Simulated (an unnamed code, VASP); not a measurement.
Two plane-wave programs on SbS

```
Sb S
1.0
     0.00000    2.89497    2.89497
     2.89497    0.00000    2.89497
     2.89497    2.89497    0.00000
Sb S
1 1
Direct
  0.50000 0.50000 0.50000
  0.00000 0.00000 0.00000
```

Alike in both runs: functional PBE; k mesh 8 × 8 × 8; occupations gaussian, width 0.1 eV; no spin polarisation.

The unnamed code relaxed the structure, and its values are those at the end. VASP's run is a single point on that final structure, the one shown.

```csv
,VASP,unnamed code
version,VASP 6.6.1,unnamed code
potentials or method,"VASP PAW PBE potentials, release 64 (Sb, S), cutoff 520 eV","scalar-relativistic, plane waves, PAW"
valence electrons in the cell,11,21
```

|  | VASP | unnamed code | unnamed code less VASP |
| --- | --- | --- | --- |
| gap on the k mesh at the Fermi level (eV) | none | none | - |
| pressure (GPa) | -0.1 | 0.1 | +0.21 |

A gap of «none» marks a metal or a gap that the smearing closes. VASP's potentials hold 11 valence electrons a cell and the unnamed code's 21, so a difference there can come from the potentials and not from the codes.

Spin-orbit coupling is off throughout.

Time and hardware:

- unnamed code: 13 s of wall time on 1 thread (processor not recorded), started by `dft run input.yaml --threads 1 --pin off --max-ram 1331MiB --backend cpu --events-out ev --progress --plain --runs-dir out`.

Each time is that of a single run on a shared host, so it is rough. The unnamed code's time covers its whole relaxation, of 10 steps. The unnamed code was a development build.
